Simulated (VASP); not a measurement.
Here is a VASP 6.6.1 calculation.

INCAR

```
SYSTEM = H23C4N5O8
PREC     = Accurate       ! precision mode
ENCUT    = 520            ! plane-wave cutoff, eV
EDIFF    = 1E-6           ! SCF threshold, eV
ISMEAR   = -1             ! smearing method
SIGMA    = 0.05           ! smearing width, eV
LREAL    = Auto         
LASPH    = .True.         ! aspherical terms in the spheres
NELM     = 80             ! most SCF steps
ALGO     = Normal         ! electronic algorithm
ISIF     = 2              ! what is computed and relaxed
LWAVE    = .False.        ! write WAVECAR
LCHARG   = .False.        ! write CHGCAR
GGA      = PE             ! functional
IVDW     = 12             ! dispersion correction
NBANDS   = 82             ! bands
```

KPOINTS

```
regular mesh
0
Gamma
  1 1 1
  0 0 0
```

File POSCAR:

```
H23C4N5O8
1.0
    7.6460270000      0.0000000000      0.0000000000
    0.0000000000      7.6460270000      0.0000000000
    0.0000000000      0.0000000000      7.6460270000
O C H N
8 4 23 5
Direct
    0.7231468055      0.8124219284      0.1431593166
    0.9359632133      0.6932881613     -0.0183101629
    0.2499206451      0.7362778081      0.9265073220
    0.2864494201      0.5207410332      1.1200065080
   -0.1418383691      0.2501168254      0.3687274450
   -0.0289954508      0.1230181374      0.6150122148
    0.5127107189      0.1934991859      0.4301318842
    0.5815176954     -0.0249279789      0.6163200836
    0.8412604350      0.8216816394      0.0330367654
    0.3451988856      0.6356634629      1.0282333557
   -0.0677476028      0.2554267726      0.5231998265
    0.4700218820      0.0678522323      0.5501419234
    0.8197983083      0.8847339932      0.3529414688
    0.8619770765      0.9352046494     -0.0515954233
    0.0816764053      0.7211196089      0.9417570720
    0.4870110974      0.6615723434      1.0269647230
   -0.1997377200      0.2924002230      0.0707818583
   -0.0535703052      0.3843957130      0.5839110953
    0.6368536235      0.2186756599      0.4619523316
    0.3281573554      0.0450822368      0.5436418155
    1.0110348813      0.7860029791      0.4286147564
    0.9228714468      0.9388797607      0.5526137954
    0.8279463308      0.7505989712      0.5341728456
    0.9054637134      0.2780529025     -0.1210955703
    0.9324450463      0.4572701614      0.0057415439
    1.0270955099      0.2322905739      0.0518569971
    0.3442702988      0.6900184893      0.4640449216
    0.2199312139      0.6509655276      0.6284832633
    0.2004570478      0.5186092071      0.4473826734
    0.5108797026      0.6688179364      0.6907901319
    0.6161762181      0.5823678101      0.5208325840
    0.5455643827      0.4415626573      0.6511224718
    0.2676553457      0.1585006174      0.1382286513
    0.1194607343      0.0294270475      0.2379667244
    0.1935253433     -0.0193172219      0.0381112962
    0.8883698684      0.8363690058      0.4579894892
    0.9143049063      0.3173282020      0.0075725602
    0.2270721775      0.6395085971      0.4990565689
    0.5977875830      0.5735920106      0.6515017538
    0.1594161255      0.0840567265      0.1180351573
```

Potentials or basis: VASP PAW PBE potentials, release 64 (O, C, H, N).

Run with:

```bash
$ cat potpaw_PBE.64/O/POTCAR potpaw_PBE.64/C/POTCAR potpaw_PBE.64/H/POTCAR potpaw_PBE.64/N/POTCAR > POTCAR
$ mpirun -np 1 vasp_gam > vasp.out
```

**Question.** Predict the largest force.

**Answer.** 2.960 eV/Å.

**Question.** Predict the band gap on the k mesh.

**Answer.** 3.62 eV.

Stress tensor (GPa, compression positive):
```
 0.54  0.44 -0.63
 0.44 -0.25 -0.87
-0.63 -0.87 -0.49
```

Caveat: the k points lie up to 0.82 Å⁻¹ apart; the atoms stand as in a frame of molecular dynamics.

Timing: the PBE+D3(BJ) single point behind this (40 atoms in its input) took 64 s (wall time) on one MPI rank of Intel Xeon Platinum 8488C (Sapphire Rapids). The host was shared, so the time is rough.
